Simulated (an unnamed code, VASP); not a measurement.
## ScGaTeSe2: VASP beside the unnamed code

Contents of INCAR:

```
SYSTEM = ScGaTeSe2
PREC = Accurate
ENCUT = 600
EDIFF = 1E-6
ISMEAR = 0
SIGMA = 0.1
LREAL = .FALSE.
LASPH = .TRUE.
NELM = 100
ALGO = Normal
ISIF = 3
LWAVE = .FALSE.
LCHARG = .FALSE.
GGA = PE
IBRION = 2
NSW = 90
EDIFFG = -0.04
```

File KPOINTS:

```
Automatic mesh
0
G
  6 6 2
  0 0 0
```

The input POSCAR:

```
ScGaTeSe2
1.0
    4.4209876400      0.0000000000      0.0000000000
   -2.2104938200      3.8286876100      0.0000000000
    0.0000000000      0.0000000000      7.5760246900
Sc Ga Te Se
1 1 1 2
Direct
    0.6666666700      0.3333333300      0.6116340200
    0.3333333300      0.6666666700      0.3566470100
    0.0000000000      0.0000000000      0.0261640000
    0.3333333300      0.6666666700      0.7338119700
    0.6666666700      0.3333333300      0.2717430000
```

Input for the unnamed code:

```yaml
crystal:
  lattice:
    - [4.42098764, 0.0, 0.0]
    - [-2.21049382, 3.82868761, 0.0]
    - [0.0, 0.0, 7.57602469]
  atoms:
    - { symbol: Sc, position: [0.66666667, 0.33333333, 0.61163402] }
    - { symbol: Ga, position: [0.33333333, 0.66666667, 0.35664701] }
    - { symbol: Te, position: [0.0, 0.0, 0.026164] }
    - { symbol: Se, position: [0.33333333, 0.66666667, 0.73381197] }
    - { symbol: Se, position: [0.66666667, 0.33333333, 0.271743] }
basis:
  ecutwfc: 420
kpoints:
  mp_grid: { grid: [6, 6, 2] }
hamiltonian:
  xc: pbe
scf:
  occupations: { method: gaussian, width: 0.1 }
  lower_state_search: "off"
output:
  forces: true
  stress: true
  eigenvalues: true
relax:
  adjacent_minimum: "off"
  f_tol: 0.04
  max_steps: 70
  cell: { stress_tol: 0.4 }
```

Change from the starting cell: species swapped into the NaLiZnS2 type (P3m1, No. 156).

Alike in both runs: task relaxation of cell and atoms; functional PBE; k mesh 6 × 6 × 2; occupations gaussian, width 0.1 eV; no spin polarisation.

|  | VASP | unnamed code |
| --- | --- | --- |
| version | VASP 6.6.1 | unnamed code |
| potentials or method | VASP PAW PBE potentials, release 64 (Sc_sv, Ga_d, Te, Se) | scalar-relativistic, plane waves, PAW |
| plane-wave cutoff (eV) | 600 | 420 |
| valence electrons in the cell | 42 | 72 |

The unnamed code gave:

| Property | Result |
| --- | --- |
| gap on the k mesh at the Fermi level, each at its own relaxed structure (eV) | none |
| relaxed volume (Å³/atom) | 27.42 |
| relaxed length of the cell vector where the two differ most in proportion (Å) | 10.398 |

Question: Which values does VASP return?

Answer: gap on the k mesh at the Fermi level, each at its own relaxed structure (eV): none; relaxed volume (Å³/atom): 27.19; relaxed length of the cell vector where the two differ most in proportion (Å): 10.308.

A gap of «none» marks a metal or a gap that the smearing closes. VASP's potentials hold 42 valence electrons a cell and the unnamed code's 72, so a difference there can come from the potentials and not from the codes.

The k mesh is coarse, so the values compare programs but aren't converged. Spin-orbit coupling is off throughout.

Run times:

- unnamed code: 228 s of wall time on 1 thread of an Intel Xeon at 2.7 GHz, started by `dft run input.yaml --threads 1 --pin off --max-ram 2560MiB --backend cpu --events-out ev --progress --plain --runs-dir out`.

Each time is that of a single run on a host shared with other jobs, which can slow it. The unnamed code's time covers its whole relaxation, of 23 steps. The unnamed code was a development build. These times show the scale of the cost.
